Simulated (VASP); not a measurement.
# LiF (Fm-3m) in VASP: a series of runs

LiF is run at these levels: PBEsol; tasks: single point, relaxation of volume and atoms at fixed shape.

All numbers are computed with VASP 6.6.1; they aren't measurements. Logs are shortened: lines on timing, memory, paths and dates and some standing lists are left out, and cuts for length are marked.

### Step 1. The cell of the first run

Symmetry: Fm-3m, No. 225, cubic system. The conventional cell has a = 4.008 Å, b = 4.008 Å, c = 4.008 Å, α = 90.00°, β = 90.00°, γ = 90.00°. Li (site symmetry m-3m) has 6 F at 2.00 Å within 2.7 Å. F (site symmetry m-3m) has 6 Li at 2.00 Å within 2.7 Å.

### Step 2. Single point, PBEsol

The input, INCAR:

```
SYSTEM = LiF
PREC = Accurate
ENCUT = 750
EDIFF = 1E-6
ISMEAR = -1
SIGMA = 0.01
LREAL = .False.
LASPH = .True.
NELM = 120
ALGO = Normal
ISIF = 2
LWAVE = .False.
LCHARG = .False.
GGA = PS
NBANDS = 12
GGA_COMPAT = .False.
```

The input, KPOINTS:

```
regular mesh
0
Gamma
  10 10 10
  0 0 0
```

The input, POSCAR:

```
LiF
1.0
    0.0000000000      2.0040070582      2.0040070582
    2.0040070582      0.0000000000      2.0040070582
    2.0040070582      2.0040070582      0.0000000000
Li F
1 1
Direct
    0.0000000000      0.0000000000      0.0000000000
    0.5000000000      0.5000000000      0.5000000000
```

Potentials or basis: VASP PAW PBE potentials, release 64 (Li_sv, F).

Command:

```
$ cat potpaw_PBE.64/Li_sv/POTCAR potpaw_PBE.64/F/POTCAR > POTCAR
$ mpirun -np 1 vasp_std > vasp.out
```

OUTCAR:

```text
SYSTEM = LiF
   PREC = Accurate
   ENCUT = 750
   EDIFF = 1E-6
   ISMEAR = -1
   LREAL = .False.
   LASPH = .True.
   NELM = 120
   ISIF = 2
   GGA = PS

 ion  position               nearest neighbor table
   1  0.000  0.000  0.000-   2 2.00   2 2.00   2 2.00   2 2.00   2 2.00   2 2.00
   2  0.500  0.500  0.500-   1 2.00   1 2.00   1 2.00   1 2.00   1 2.00   1 2.00

  LATTYP: Found a face centered cubic cell.
 ALAT       =     4.0080141164

  Lattice vectors:

 A1 = (   0.0000000000,   2.0040070582,   2.0040070582)
 A2 = (   2.0040070582,   0.0000000000,   2.0040070582)
 A3 = (   2.0040070582,   2.0040070582,   0.0000000000)

Analysis of symmetry for initial positions (statically):
=====================================================================
 Subroutine PRICEL returns:
 Original cell was already a primitive cell.

 Routine SETGRP: Setting up the symmetry group for a
 face centered cubic supercell.

 Subroutine GETGRP returns: Found 48 space group operations
 (whereof 48 operations were pure point group operations)
 out of a pool of 48 trial point group operations.

The static configuration has the point symmetry O_h .

Analysis of symmetry for dynamics (positions and initial velocities):
=====================================================================
 Subroutine PRICEL returns:
 Original cell was already a primitive cell.

 Routine SETGRP: Setting up the symmetry group for a
 face centered cubic supercell.

 Subroutine GETGRP returns: Found 48 space group operations
 (whereof 48 operations were pure point group operations)
 out of a pool of 48 trial point group operations.

The dynamic configuration has the point symmetry O_h .

 Subroutine INISYM returns: Found 48 space group operations
 (whereof 48 operations are pure point group operations),
 and found     1 'primitive' translations

----------------------------------------------------------------------------------------

                                     Primitive cell

  volume of cell :      16.0964

  direct lattice vectors                    reciprocal lattice vectors
     0.000000000  2.004007058  2.004007058    -0.249500119  0.249500119  0.249500119
     2.004007058  0.000000000  2.004007058     0.249500119 -0.249500119  0.249500119
     2.004007058  2.004007058  0.000000000     0.249500119  0.249500119 -0.249500119

  length of vectors
     2.834093961  2.834093961  2.834093961     0.432146883  0.432146883  0.432146883

  position of ions in fractional coordinates (direct lattice)
     0.000000000  0.000000000  0.000000000
     0.500000000  0.500000000  0.500000000

  ion indices of the primitive-cell ions
   primitive index   ion index
                 1           1
                 2           2

----------------------------------------------------------------------------------------

 KPOINTS: regular mesh

Automatic generation of k-mesh.
 Grid dimensions read from file:
 generate k-points for:   10   10   10

 Generating k-lattice:

  Cartesian coordinates                     Fractional coordinates (reciprocal lattice)
    -0.024950012  0.024950012  0.024950012     0.100000000  0.000000000  0.000000000
     0.024950012 -0.024950012  0.024950012     0.000000000  0.100000000  0.000000000
     0.024950012  0.024950012 -0.024950012     0.000000000  0.000000000  0.100000000

  Length of vectors
     0.043214688  0.043214688  0.043214688

  Shift w.r.t. Gamma in fractional coordinates (k-lattice)
     0.000000000  0.000000000  0.000000000

 Subroutine IBZKPT returns following result:
 ===========================================

 Found     47 irreducible k-points:

 Following reciprocal coordinates:
            Coordinates               Weight
  0.000000  0.000000  0.000000      1.000000
  0.100000  0.000000  0.000000      8.000000
  0.200000  0.000000  0.000000      8.000000
  0.300000  0.000000  0.000000      8.000000
  0.400000  0.000000  0.000000      8.000000
  0.500000  0.000000  0.000000      4.000000
[... 16 lines left out ...]
  0.300000  0.300000  0.000000      6.000000
  0.400000  0.300000  0.000000     24.000000
 [... further k-points ...]
   k-points           NKPTS =     47   k-points in BZ     NKDIM =     47   number of bands    NBANDS=     12
   number of dos      NEDOS =    301   number of ions     NIONS =      2
   total plane-waves  NPLWV =  21952
   dimension x,y,z NGX =    28 NGY =   28 NGZ =   28
   dimension x,y,z NGXF=    56 NGYF=   56 NGZF=   56
   ions per type =               1   1
   NGX,Y,Z   is equivalent  to a cutoff of  16.42, 16.42, 16.42 a.u.
   NGXF,Y,Z  is equivalent  to a cutoff of  32.85, 32.85, 32.85 a.u.
 SYSTEM =  LiF
   PREC   = accura    normal or accurate (medium, high low for compatibility)
   ISTART =      0    job   : 0-new  1-cont  2-samecut
   ICHARG =      2    charge: 1-file 2-atom 10-const
   ISPIN  =      1    spin polarized calculation?
   LNONCOLLINEAR =      F non collinear calculations
   LSORBIT =      F    spin-orbit coupling
   LASPH  =      T    aspherical Exc in radial PAW
   ENCUT  =  750.0 eV  55.12 Ry    7.42 a.u.   6.33  6.33  6.33*2*pi/ulx,y,z
   NELM   =    120;   NELMIN=  2; NELMDL= -5     # of ELM steps
   EDIFF  = 0.1E-05   stopping-criterion for ELM
   LREAL  =      F    real-space projection
   EDIFFG = 0.1E-04   stopping-criterion for IOM
   NSW    =      0    number of steps for IOM
   IBRION =     -1    ionic relax: 0-MD 1-quasi-New 2-CG
   NFREE  =      0    steps in history (QN), initial steepest desc. (CG)
   ISIF   =      2    stress and relaxation
   ISYM   =      2    0-nonsym 1-usesym 2-fastsym
   POTIM  = 0.5000    time-step for ionic-motion
   TEBEG  =    0.0;   TEEND  =   0.0 temperature during run
   PSTRESS=    0.0 pullay stress
   NELECT =      10.0000    total number of electrons
   NUPDOWN=      -1.0000    fix difference up-down
   EMIN   =  10.00;   EMAX   =-10.00  energy-range for DOS
   EFERMI =   0.00;   METHOD = LEGACY
   ISMEAR =    -1;   SIGMA  =   0.01  broadening in eV -4-tet -1-fermi 0-gaus
   EFERMI_NEDOS =   21; number of points for ismear=-14 and -15
   IALGO  =     38    algorithm
   IMIX   =      4    mixing-type and parameters
     AMIX     =   0.40;   BMIX     =  1.00
     AMIX_MAG =   1.60;   BMIX_MAG =  1.00
  volume/ion in A,a.u.               =       8.05        54.31
  Fermi-wavevector in a.u.,A,eV,Ry     =   1.396901  2.639760 26.549484  1.951332
  Thomas-Fermi vector in A             =   2.520210
   LORBIT       =      0    0 simple, 1 ext, 2 COOP (PROOUT), +10 PAW based schemes
   GGA     = PS    functional components
   LHFCALC =     F    Hartree Fock is set to
   AEXX    =    0.0000 exact exchange contribution
   IVDW    =     0    specifies the selected vdW correction
   LEPSILON=     F    determine dielectric tensor
   LRPA    =     F    only Hartree local field effects (RPA)
 non-spin polarized calculation
  energy-cutoff  :      750.00
  volume of cell :       16.10
 maximum number of plane-waves:       763
 NGX is ok and might be reduce to    28

 number of electron      10.0000004 magnetization

 Free energy of the ion-electron system (eV)
  ---------------------------------------------------
  ext. energy  EPLUGINS =         0.00000000
  ---------------------------------------------------
  free energy    TOTEN  =        -9.85765328 eV

  energy without entropy =       -9.85765328  energy(sigma->0) =       -9.85765328

 E-fermi :  -0.6960     XC(G=0): -10.2778

 val. band max:       -1.0275227849   @ k =   0.0000   0.0000   0.0000
 cond. band min:       8.0114288855   @ k =   0.0000   0.0000   0.0000
 fundamental gap:      9.0389516704
 Fermi energy:        -0.6959925692

 k-point     1 :       0.0000    0.0000    0.0000
  band No.  band energies     occupation
      1     -41.1873      2.00000
      2     -20.9309      2.00000
      3      -1.0275      2.00000
      4      -1.0275      2.00000
      5      -1.0275      2.00000
      6       8.0114      0.00000
      7      22.9982      0.00000
      8      22.9982      0.00000
      9      22.9982      0.00000
     10      23.2360      0.00000
     11      23.2360      0.00000
     12      23.2360      0.00000

 k-point     2 :       0.1000    0.0000    0.0000
  band No.  band energies     occupation
      1     -41.1808      2.00000
      2     -20.8906      2.00000
      3      -1.3263      2.00000
      4      -1.0514      2.00000
      5      -1.0514      2.00000
      6       8.3062      0.00000
      7      20.1932      0.00000
      8      21.6948      0.00000
      9      21.6948      0.00000
     10      24.3214      0.00000
     11      24.3214      0.00000
     12      24.3706      0.00000

 k-point     3 :       0.2000    0.0000    0.0000
  band No.  band energies     occupation
      1     -41.1638      2.00000
      2     -20.7823      2.00000
      3      -2.0408      2.00000
      4      -1.1128      2.00000
      5      -1.1128      2.00000
      6       8.9537      0.00000
      7      17.7031      0.00000
      8      20.1891      0.00000
      9      20.1891      0.00000
     10      25.3495      0.00000
     11      25.6762      0.00000
     12      25.6762      0.00000

 k-point     4 :       0.3000    0.0000    0.0000
  band No.  band energies     occupation
      1     -41.1427      2.00000
      2     -20.6425      2.00000
      3      -2.8310      2.00000
      4      -1.1861      2.00000
      5      -1.1861      2.00000
      6       9.4819      0.00000
      7      16.2419      0.00000
      8      18.9309      0.00000
      9      18.9309      0.00000
     10      26.7282      0.00000
     11      27.3828      0.00000
     12      27.3828      0.00000

 k-point     5 :       0.4000    0.0000    0.0000
  band No.  band energies     occupation
      1     -41.1257      2.00000
      2     -20.5243      2.00000
      3      -3.4197      2.00000
      4      -1.2434      2.00000
      5      -1.2434      2.00000
      6       9.6375      0.00000
      7      15.7471      0.00000
      8      18.1184      0.00000
      9      18.1184      0.00000
     10      28.3423      0.00000
     11      29.1554      0.00000
     12      29.1554      0.00000
[... 228 lines left out ...]
      1     -41.1205      2.00000
      2     -20.4530      2.00000
      3      -3.1010      2.00000
      4      -2.2267      2.00000
      5      -1.2807      2.00000
      6      10.8383      0.00000
      7      14.7854      0.00000
      8      18.3697      0.00000
      9      18.4165      0.00000
     10      27.8935      0.00000
     11      28.0665      0.00000
     12      28.4529      0.00000

 k-point    22 :      -0.2000    0.2000    0.0000
  band No.  band energies     occupation
      1     -41.1361      2.00000
      2     -20.5795      2.00000
      3      -2.6869      2.00000
      4      -1.9286      2.00000
      5      -1.1418      2.00000
      6      10.1965      0.00000
      7      15.5443      0.00000
      8      18.8034      0.00000
      9      18.9446      0.00000
     10      26.2092      0.00000
     11      26.5989      0.00000
     12      29.1829      0.00000

 k-point    23 :       0.3000    0.3000    0.0000
  band No.  band energies     occupation
      1     -41.1302      2.00000
      2     -20.4935      2.00000
      3      -3.0040      2.00000
      4      -1.7149      2.00000
      5      -1.7149      2.00000
      6      11.2046      0.00000
      7      16.7150      0.00000
      8      18.0286      0.00000
      9      19.3933      0.00000
     10      19.3933      0.00000
     11      33.6870      0.00000
     12      33.7043      0.00000

 k-point    24 :       0.4000    0.3000    0.0000
  band No.  band energies     occupation
      1     -41.1176      2.00000
      2     -20.3771      2.00000
      3      -3.4361      2.00000
      4      -1.9337      2.00000
      5      -1.8168      2.00000
      6      12.0212      0.00000
      7      15.6051      0.00000
      8      17.5267      0.00000
      9      19.1452      0.00000
     10      20.1892      0.00000
     11      33.1318      0.00000
     12      34.0064      0.00000

 [... further k-points ...]

------------------------ aborting loop because EDIFF is reached ----------------------------------------

  FORCE on cell =-STRESS in cart. coord.  units (eV):
  Direction    XX          YY          ZZ          XY          YZ          ZX
  --------------------------------------------------------------------------------------
  -------------------------------------------------------------------------------------
  Total       -0.0409847     -0.0409847     -0.0409847      0.0000000     -0.0000000      0.0000000
  in kB       -4.0794750     -4.0794750     -4.0794750      0.0000000     -0.0000000      0.0000000
  external PRESSURE =      -4.0794750 kB  Pullay stress =       0.0000000 kB

 VOLUME and BASIS-vectors are now :
 -----------------------------------------------------------------------------
  energy-cutoff  :      750.00
  volume of cell :       16.10
      direct lattice vectors                 reciprocal lattice vectors
     0.000000000  2.004007058  2.004007058    -0.249500119  0.249500119  0.249500119
     2.004007058  0.000000000  2.004007058     0.249500119 -0.249500119  0.249500119
     2.004007058  2.004007058  0.000000000     0.249500119  0.249500119 -0.249500119

 POSITION                                       TOTAL-FORCE (eV/Angst)
 -----------------------------------------------------------------------------------
      0.00000      0.00000      0.00000        -0.000000     -0.000000     -0.000000
      2.00401      2.00401      2.00401         0.000000      0.000000      0.000000
 -----------------------------------------------------------------------------------
    total drift:                                0.000000      0.000000      0.000000

  FREE ENERGIE OF THE ION-ELECTRON SYSTEM (eV)
  ---------------------------------------------------
  free  energy   TOTEN  =        -9.8576532845 eV

  energy  without entropy=       -9.8576532845  energy(sigma->0) =       -9.85765328
```

Wall time 14 s (1 thread of Intel Xeon 8259CL, shared host); peak memory 0.15 GiB.

Results:

- Free energy: -9.8577 eV
- Pressure: -0.4 GPa
- Band gap on the k mesh: 9.04 eV

Caveat: the PAW data sets were made with another functional, which shifts forces and pressure a little. A hybrid or GW would open this gap; PBEsol tends to underestimate it.

(Part 1 of 2 ends here.)
